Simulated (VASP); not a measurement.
# P (R-3m) in VASP: settings compared

The runs below take P through single point, relaxation of cell and atoms, with PBEsol, LDA, BLYP+D3(BJ).

Everything below comes from runs of VASP 6.6.1. Logs are shortened: lines on timing, memory, paths and dates and some standing lists are left out, and cuts for length are marked.

## 1. The cell of the first run

Symmetry: R-3m, No. 166, trigonal system. Conventional cell: a = 3.425 Å, b = 3.425 Å, c = 8.910 Å, α = 90.00°, β = 90.00°, γ = 120.00°. Within 3.0 Å of P (site symmetry 3m) lie 6 P at 2.31 to 2.66 Å.

## 2. Single point, PBEsol

Contents of INCAR:

```
ALGO = Normal
EDIFF = 1E-6
ENCUT = 500
GGA = PS
GGA_COMPAT = False
ISIF = 2
ISMEAR = -1
LASPH = True
LCHARG = True
LELF = True
LREAL = False
LVHAR = True
LWAVE = False
NBANDS = 12
NELM = 120
PREC = Accurate
SIGMA = 0.05
```

Contents of KPOINTS:

```
k-points
0
Gamma
  8 8 8
```

Contents of POSCAR:

```
P
1.0
    1.7125832605      0.9887604080      2.9700381961
   -1.7125832605      0.9887604080      2.9700381961
    0.0000000000     -1.9775208113      2.9700381977
P
2
Direct
    0.2332769325      0.2332769325      0.2332769325
    0.7667230675      0.7667230675      0.7667230675
```

Potentials or basis: VASP PAW PBE potentials, release 64 (P).

Run with:

```sh
$ cat potpaw_PBE.64/P/POTCAR > POTCAR
$ mpirun -np 1 vasp_std > vasp.out
```

OUTCAR:

```text
EDIFF = 1E-6
   ENCUT = 500
   GGA = PS
   ISIF = 2
   ISMEAR = -1
   LASPH = True
   LREAL = False
   NELM = 120
   PREC = Accurate

 ion  position               nearest neighbor table
   1  0.233  0.233  0.233-   2 2.31   2 2.31   2 2.31   2 2.66   2 2.66   2 2.66
   2  0.767  0.767  0.767-   1 2.31   1 2.31   1 2.31   1 2.66   1 2.66   1 2.66

  LATTYP: Found a trigonal (rhomboedric) cell.
 ALAT       =     3.5681529472
 COS(alpha) =     0.5392700325

  Lattice vectors:

 A1 = (   1.7125832605,   0.9887604080,   2.9700381961)
 A2 = (  -1.7125832605,   0.9887604080,   2.9700381961)
 A3 = (   0.0000000000,  -1.9775208113,   2.9700381977)

Analysis of symmetry for initial positions (statically):
=====================================================================
 Subroutine PRICEL returns:
 Original cell was already a primitive cell.

 Routine SETGRP: Setting up the symmetry group for a
 trigonal (rhombohedral) supercell.

 Subroutine GETGRP returns: Found 12 space group operations
 (whereof 12 operations were pure point group operations)
 out of a pool of 12 trial point group operations.

The static configuration has the point symmetry D_3d.

Analysis of symmetry for dynamics (positions and initial velocities):
=====================================================================
 Subroutine PRICEL returns:
 Original cell was already a primitive cell.

 Routine SETGRP: Setting up the symmetry group for a
 trigonal (rhombohedral) supercell.

 Subroutine GETGRP returns: Found 12 space group operations
 (whereof 12 operations were pure point group operations)
 out of a pool of 12 trial point group operations.

The dynamic configuration has the point symmetry D_3d.

 Subroutine INISYM returns: Found 12 space group operations
 (whereof 12 operations are pure point group operations),
 and found     1 'primitive' translations

----------------------------------------------------------------------------------------

                                     Primitive cell

  volume of cell :      30.1756

  direct lattice vectors                    reciprocal lattice vectors
     1.712583260  0.988760408  2.970038196     0.291956608  0.168561226  0.112232002
    -1.712583260  0.988760408  2.970038196    -0.291956608  0.168561226  0.112232002
     0.000000000 -1.977520811  2.970038198     0.000000000 -0.337122453  0.112232002

  length of vectors
     3.568152947  3.568152947  3.568152947     0.355313341  0.355313341  0.355313341

  position of ions in fractional coordinates (direct lattice)
     0.233276932  0.233276932  0.233276932
     0.766723068  0.766723068  0.766723068

  ion indices of the primitive-cell ions
   primitive index   ion index
                 1           1
                 2           2

----------------------------------------------------------------------------------------

 KPOINTS: k-points

Automatic generation of k-mesh.
 Grid dimensions read from file:
 generate k-points for:    8    8    8

 Generating k-lattice:

  Cartesian coordinates                     Fractional coordinates (reciprocal lattice)
     0.036494576  0.021070153  0.014029000     0.125000000  0.000000000 -0.000000000
    -0.036494576  0.021070153  0.014029000     0.000000000  0.125000000 -0.000000000
     0.000000000 -0.042140307  0.014029000     0.000000000  0.000000000  0.125000000

  Length of vectors
     0.044414168  0.044414168  0.044414168

  Shift w.r.t. Gamma in fractional coordinates (k-lattice)
     0.000000000  0.000000000  0.000000000

 Subroutine IBZKPT returns following result:
 ===========================================

 Found     65 irreducible k-points:

 Following reciprocal coordinates:
            Coordinates               Weight
  0.000000  0.000000  0.000000      1.000000
  0.125000  0.000000  0.000000      6.000000
  0.250000  0.000000  0.000000      6.000000
  0.375000 -0.000000  0.000000      6.000000
  0.500000  0.000000  0.000000      3.000000
  0.125000  0.125000  0.000000      6.000000
[... 16 lines left out ...]
  0.250000  0.125000  0.125000      6.000000
  0.375000  0.125000  0.125000      6.000000
 [... further k-points ...]
   k-points           NKPTS =     65   k-points in BZ     NKDIM =     65   number of bands    NBANDS=     12
   number of dos      NEDOS =    301   number of ions     NIONS =      2
   total plane-waves  NPLWV =  21952
   dimension x,y,z NGX =    28 NGY =   28 NGZ =   28
   dimension x,y,z NGXF=    56 NGYF=   56 NGZF=   56
   ions per type =               2
   NGX,Y,Z   is equivalent  to a cutoff of  13.05, 13.05, 13.05 a.u.
   NGXF,Y,Z  is equivalent  to a cutoff of  26.09, 26.09, 26.09 a.u.
 SYSTEM =  unknown system
   PREC   = accura    normal or accurate (medium, high low for compatibility)
   ISTART =      0    job   : 0-new  1-cont  2-samecut
   ICHARG =      2    charge: 1-file 2-atom 10-const
   ISPIN  =      1    spin polarized calculation?
   LNONCOLLINEAR =      F non collinear calculations
   LSORBIT =      F    spin-orbit coupling
   LASPH  =      T    aspherical Exc in radial PAW
   ENCUT  =  500.0 eV  36.75 Ry    6.06 a.u.   6.51  6.51  6.51*2*pi/ulx,y,z
   NELM   =    120;   NELMIN=  2; NELMDL= -5     # of ELM steps
   EDIFF  = 0.1E-05   stopping-criterion for ELM
   LREAL  =      F    real-space projection
   EDIFFG = 0.1E-04   stopping-criterion for IOM
   NSW    =      0    number of steps for IOM
   IBRION =     -1    ionic relax: 0-MD 1-quasi-New 2-CG
   NFREE  =      0    steps in history (QN), initial steepest desc. (CG)
   ISIF   =      2    stress and relaxation
   ISYM   =      2    0-nonsym 1-usesym 2-fastsym
   POTIM  = 0.5000    time-step for ionic-motion
   TEBEG  =    0.0;   TEEND  =   0.0 temperature during run
   PSTRESS=    0.0 pullay stress
   NELECT =      10.0000    total number of electrons
   NUPDOWN=      -1.0000    fix difference up-down
   EMIN   =  10.00;   EMAX   =-10.00  energy-range for DOS
   EFERMI =   0.00;   METHOD = LEGACY
   ISMEAR =    -1;   SIGMA  =   0.05  broadening in eV -4-tet -1-fermi 0-gaus
   EFERMI_NEDOS =   21; number of points for ismear=-14 and -15
   IALGO  =     38    algorithm
   IMIX   =      4    mixing-type and parameters
     AMIX     =   0.40;   BMIX     =  1.00
     AMIX_MAG =   1.60;   BMIX_MAG =  1.00
  volume/ion in A,a.u.               =      15.09       101.82
  Fermi-wavevector in a.u.,A,eV,Ry     =   1.132895  2.140860 17.462398  1.283450
  Thomas-Fermi vector in A             =   2.269596
   LORBIT       =      0    0 simple, 1 ext, 2 COOP (PROOUT), +10 PAW based schemes
   GGA     = PS    functional components
   LHFCALC =     F    Hartree Fock is set to
   AEXX    =    0.0000 exact exchange contribution
   IVDW    =     0    specifies the selected vdW correction
   LEPSILON=     F    determine dielectric tensor
   LRPA    =     F    only Hartree local field effects (RPA)
 non-spin polarized calculation
  energy-cutoff  :      500.00
  volume of cell :       30.18
 maximum number of plane-waves:       783
 NGX is ok and might be reduce to    28

 number of electron      10.0000000 magnetization

 Free energy of the ion-electron system (eV)
  ---------------------------------------------------
  ext. energy  EPLUGINS =         0.00000000
  ---------------------------------------------------
  free energy    TOTEN  =       -11.58550045 eV

  energy without entropy =      -11.58073583  energy(sigma->0) =      -11.58311814

 E-fermi :   9.6970     XC(G=0): -11.1922

 val. band max:        9.6550156641   @ k =  -0.3750   0.1250  -0.0000
 cond. band min:       9.7246985127   @ k =   0.3750   0.2500   0.2500
 fundamental gap:      0.0696828486
 Fermi energy:         9.6969712380

 k-point     1 :       0.0000    0.0000    0.0000
  band No.  band energies     occupation
      1      -7.1917      2.00000
      2       6.6745      2.00000
      3       6.9635      2.00000
      4       6.9635      2.00000
      5       7.0193      2.00000
      6      11.7710      0.00000
      7      12.8880      0.00000
      8      12.8880      0.00000
      9      15.1033      0.00000
     10      15.1033      0.00000
     11      16.1233      0.00000
     12      16.4554      0.00000

 k-point     2 :       0.1250    0.0000    0.0000
  band No.  band energies     occupation
      1      -6.9268      2.00000
      2       4.5446      2.00000
      3       6.6274      2.00000
      4       6.8263      2.00000
      5       8.4458      2.00000
      6      12.0139      0.00000
      7      12.4104      0.00000
      8      12.7771      0.00000
      9      14.1538      0.00000
     10      14.6386      0.00000
     11      15.1738      0.00000
     12      18.5232      0.00000

 k-point     3 :       0.2500    0.0000    0.0000
  band No.  band energies     occupation
      1      -6.1374      2.00000
      2       1.8321      2.00000
      3       6.5290      2.00000
      4       6.5751      2.00000
      5       8.9876      2.00000
      6      10.9465      0.00000
      7      11.0007      0.00000
      8      11.8335      0.00000
      9      15.6112      0.00000
     10      15.7075      0.00000
     11      16.0750      0.00000
     12      21.6785      0.00000

 k-point     4 :       0.3750   -0.0000    0.0000
  band No.  band energies     occupation
      1      -4.8471      2.00000
      2      -0.7265      2.00000
      3       6.4129      2.00000
      4       6.6144      2.00000
      5       8.9824      2.00000
      6       9.8931      0.03882
      7       9.9262      0.02021
      8      10.8877      0.00000
      9      17.3614      0.00000
     10      18.3850      0.00000
     11      18.5428      0.00000
     12      23.2515      0.00000

 k-point     5 :       0.5000    0.0000    0.0000
  band No.  band energies     occupation
      1      -3.4210      2.00000
      2      -2.5910      2.00000
      3       6.3696      2.00000
      4       6.7382      2.00000
      5       8.6614      2.00000
      6       9.5353      1.92420
      7       9.9167      0.02438
      8      10.3175      0.00001
      9      19.5677      0.00000
     10      20.2065      0.00000
     11      21.5745      0.00000
     12      21.6646      0.00000
[... 228 lines left out ...]
      1      -3.0969      2.00000
      2      -0.1116      2.00000
      3       2.4003      2.00000
      4       3.9844      2.00000
      5       4.1089      2.00000
      6       9.7749      0.34754
      7      16.5573      0.00000
      8      17.3529      0.00000
      9      18.7034      0.00000
     10      19.0600      0.00000
     11      23.1692      0.00000
     12      23.2000      0.00000

 k-point    22 :       0.1250    0.1250    0.1250
  band No.  band energies     occupation
      1      -6.9637      2.00000
      2       4.1475      2.00000
      3       6.9404      2.00000
      4       6.9404      2.00000
      5       9.0272      2.00000
      6      11.9368      0.00000
      7      12.1260      0.00000
      8      12.1260      0.00000
      9      15.0167      0.00000
     10      15.0167      0.00000
     11      15.7833      0.00000
     12      18.2194      0.00000

 k-point    23 :       0.2500    0.1250    0.1250
  band No.  band energies     occupation
      1      -6.5500      2.00000
      2       3.0238      2.00000
      3       5.3463      2.00000
      4       7.2728      2.00000
      5      10.1485      0.00024
      6      10.7171      0.00000
      7      11.1860      0.00000
      8      13.1675      0.00000
      9      14.8030      0.00000
     10      15.3544      0.00000
     11      16.5887      0.00000
     12      18.6115      0.00000

 k-point    24 :       0.3750    0.1250    0.1250
  band No.  band energies     occupation
      1      -5.6212      2.00000
      2       1.0374      2.00000
      3       4.4212      2.00000
      4       6.9658      2.00000
      5       9.7787      0.32666
      6       9.9607      0.01018
      7      10.7523      0.00000
      8      13.8509      0.00000
      9      15.3667      0.00000
     10      16.0395      0.00000
     11      18.5543      0.00000
     12      21.2649      0.00000

 [... further k-points ...]

------------------------ aborting loop because EDIFF is reached ----------------------------------------

  FORCE on cell =-STRESS in cart. coord.  units (eV):
  Direction    XX          YY          ZZ          XY          YZ          ZX
  --------------------------------------------------------------------------------------
  -------------------------------------------------------------------------------------
  Total        0.0093717      0.0093717      0.0111097      0.0000000      0.0000000      0.0000000
  in kB        0.4975904      0.4975904      0.5898700      0.0000000      0.0000000      0.0000000
  external PRESSURE =       0.5283503 kB  Pullay stress =       0.0000000 kB

 VOLUME and BASIS-vectors are now :
 -----------------------------------------------------------------------------
  energy-cutoff  :      500.00
  volume of cell :       30.18
      direct lattice vectors                 reciprocal lattice vectors
     1.712583260  0.988760408  2.970038196     0.291956608  0.168561226  0.112232002
    -1.712583260  0.988760408  2.970038196    -0.291956608  0.168561226  0.112232002
     0.000000000 -1.977520811  2.970038198     0.000000000 -0.337122453  0.112232002

 POSITION                                       TOTAL-FORCE (eV/Angst)
 -----------------------------------------------------------------------------------
      0.00000      0.00000      2.07852         0.000000     -0.000000     -0.030018
      0.00000      0.00000      6.83159         0.000000      0.000000      0.030018
 -----------------------------------------------------------------------------------
    total drift:                               -0.000000     -0.000000      0.000000

  FREE ENERGIE OF THE ION-ELECTRON SYSTEM (eV)
  ---------------------------------------------------
  free  energy   TOTEN  =       -11.5855004497 eV

  energy  without entropy=      -11.5807358336  energy(sigma->0) =      -11.58311814
```

Wall time 30 s (1 thread of Intel Xeon 8481C, shared host); peak memory 0.15 GiB.

What came out:

| Property | Result |
| --- | --- |
| Free energy | -11.5855 eV |
| Pressure | 0.1 GPa |
| Largest force | 0.030 eV/Å |
| Band gap on the k mesh | zero (bands 5 and 6 overlap by 1.06 eV) |

Forces on the atoms (eV/Å):
```
P    0.000  0.000 -0.030
P    0.000  0.000  0.030
```

Caveat: the PAW data sets were made with another functional, which shifts forces and pressure a little.

(Continued in part 2 of 4.)

The gap in the log of VASP goes by the Fermi energy; the results here count the filled bands.